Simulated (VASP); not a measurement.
# NbSi: single point with PBE

The system is NbSi.

```
Nb Si
1.0
     4.50359    0.00000    0.00000
     0.00000    2.98031    0.00000
     0.00000    0.00000    4.59820
Nb Si
2 2
Cartesian
  3.3777 0.0000 3.1590
  1.1259 0.0000 1.4392
  3.3777 1.4902 0.8645
  1.1259 1.4902 3.7337
```

```yaml
Program: VASP 6.6.1
Task: single point
Functional: PBE
Potentials_or_basis: VASP PAW PBE potentials, release 64 (Nb_sv, Si)
Cutoff: 500 eV
k_mesh: 4 × 6 × 4
Occupations: gaussian, width 0.1 eV
Spin: no spin polarisation
Dipole_correction: no
Further_INCAR_settings: ALGO = Normal; EDIFF = 1e-06; NBANDS = 25
```

* Pressure: 3.1 GPa
* Largest force: 1.103 eV/Å
* Band gap on the k mesh: zero (bands 17 and 18 overlap by 2.22 eV)

Forces on the atoms (eV/Å):
```
Nb   0.000  0.000  1.103
Nb   0.000  0.000 -1.103
Si   0.000  0.000 -0.167
Si   0.000  0.000  0.167
```

Stress tensor (GPa, compression positive):
```
 9.30  0.00  0.00
 0.00 -2.78  0.00
 0.00  0.00  2.67
```

Levels at points of the mesh, in eV from the Fermi level:
| k point | band 13 | band 14 | band 15 | band 16 | band 17 | band 18 | band 19 | band 20 | band 21 | band 22 |
| --- | --- | --- | --- | --- | --- | --- | --- | --- | --- | --- |
| (0.00, 0.00, 0.00) | -2.67 | -2.51 | -1.81 | 0.53 | 0.77 | 0.91 | 1.25 | 2.14 | 2.49 | 2.88 |
| (0.50, 0.00, 0.00) | -2.76 | -2.76 | -1.39 | -1.39 | 0.57 | 0.57 | 1.79 | 1.79 | 1.83 | 1.83 |
| (0.00, 0.50, 0.00) | -4.88 | -4.36 | -1.51 | -1.41 | -1.15 | 1.33 | 3.01 | 3.21 | 3.74 | 4.52 |
| (0.50, 0.50, 0.00) | -4.33 | -4.33 | -0.77 | -0.77 | 1.18 | 1.18 | 1.41 | 1.41 | 1.93 | 1.93 |
| (0.00, 0.00, 0.50) | -3.77 | -1.81 | -1.57 | -0.70 | 0.34 | 0.99 | 1.04 | 1.11 | 2.40 | 3.37 |
| (0.50, 0.00, 0.50) | -1.86 | -1.86 | -1.51 | -1.51 | -0.28 | -0.28 | 2.53 | 2.53 | 2.99 | 2.99 |
| (0.00, 0.50, 0.50) | -4.04 | -3.58 | -1.39 | -0.59 | -0.23 | -0.19 | 0.43 | 1.03 | 1.85 | 3.30 |
| (0.50, 0.50, 0.50) | -3.12 | -3.12 | -1.55 | -1.55 | 0.06 | 0.06 | 0.45 | 0.45 | 3.67 | 3.67 |

It took 39 s on 1 thread of Intel Xeon 8481C, on a shared host, peak memory 0.2 GiB.

Caveat: the stress differs along the axes, from -3 to 9 GPa; forces of over 1 eV/Å act on the atoms, so gaps and moduli don't describe the material at rest.
